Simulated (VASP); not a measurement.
## NiS: single point with LDA+U

Crystal: NiS.

```
CELL_PARAMETERS angstrom
3.42000 0.00000 0.00000
-1.71000 2.96181 0.00000
0.00000 0.00000 5.30000
ATOMIC_POSITIONS crystal
Ni 0.00000 0.00000 0.00000
Ni 0.00000 0.00000 0.50000
S 0.33333 0.66667 0.25000
S 0.66667 0.33333 0.75000
```

| Item | Value |
| --- | --- |
| Program | VASP 6.6.1 |
| Task | single point |
| Functional | LDA |
| Potentials or basis | VASP PAW LDA potentials, release 64 (Ni, S) |
| Cutoff | 520 eV |
| k mesh | 8 × 8 × 5 |
| Occupations | gaussian, width 0.03 eV |
| Spin | no spin polarisation |
| Hubbard terms | Ni d U = 6.2 eV |

| Item | Value |
| --- | --- |
| Pressure | -17.7 GPa |
| Band gap on the k mesh | zero (band 16 reaches 8.38 eV, above the bottom of band 17 at 7.64 eV) |

Stress tensor (GPa, compression positive):
```
-16.91   0.00   0.00
  0.00 -16.91   0.00
  0.00   0.00 -19.43
```

Levels at points of the mesh, in eV from the Fermi level:
```
           k point  band 12  band 13  band 14  band 15  band 16  band 17  band 18  band 19  band 20  band 21
(0.00, 0.00, 0.00)    -2.01    -1.43    -1.13    -1.13    -0.52     1.57     1.57     4.16     4.92     7.34
(0.50, 0.00, 0.00)    -2.63    -2.62    -2.28    -1.98    -0.85     0.50     1.72     4.91     5.14     5.43
```

Eigenvalues of the final occupation matrices:
```csv
site,spin,trace,eigenvalues
site 1 d,1,4.38,0.77 0.77 0.94 0.94 0.95
site 1 d,2,4.38,0.77 0.77 0.94 0.94 0.95
site 2 d,1,4.38,0.77 0.77 0.94 0.94 0.95
site 2 d,2,4.38,0.77 0.77 0.94 0.94 0.95
```

Run time: 23 s on 1 thread of AMD EPYC 9R45 96-Core Processor (Zen 5) (shared host), peak memory 0.14 GiB.

Caveat: the run has no spin polarisation; U without spin polarisation on a metal has little footing. Spin polarisation is off, so any magnetic state and its effect on volume and gap are missing.
